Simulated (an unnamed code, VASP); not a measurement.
## Sn: VASP beside the unnamed code

```
Sn
1.0
     6.34440    0.00000    0.00000
     0.00000    6.34440    0.00000
     0.00000    0.00000    6.34440
Sn
8
Direct
  0.00000 0.00000 0.00000
  0.50000 0.50000 0.50000
  0.25000 0.00000 0.50000
  0.75000 0.00000 0.50000
  0.50000 0.25000 0.00000
  0.50000 0.75000 0.00000
  0.00000 0.50000 0.25000
  0.00000 0.50000 0.75000
```

Alike in both runs: functional BLYP; k mesh 4 × 4 × 4; occupations fermi-dirac, width 0.1 eV; no spin polarisation.

The unnamed code relaxed the structure, and its values are those at the end. VASP's run is a single point on that final structure, the one shown.

```csv
,VASP,unnamed code
version,VASP 6.6.1,unnamed code
potentials or method,"VASP PAW PBE potentials, release 64 (Sn_d)","plane waves (420 eV) with PAW, scalar-relativistic"
plane-wave cutoff (eV),520,420
valence electrons in the cell,112,112
```

```tsv
	VASP	unnamed code	unnamed code less VASP
pressure (GPa)	0.0	0.0	+0.02
```

VASP's potentials were made for PBE, not for BLYP. The functional is the same, so the differences come from potentials, cutoffs and numerics.

Run times:

- unnamed code: 13 s of wall time on 4 threads of an Arm Neoverse V1, started by `dft run input.yaml --threads 4 --pin off --max-ram 8192MiB --backend cpu --events-out ev --progress --plain --runs-dir out`.

Each time is that of a single run on a host shared with other jobs, which can slow it. The unnamed code's time covers its whole relaxation, of 5 steps. The unnamed code was a development build. These times show the scale of the cost.
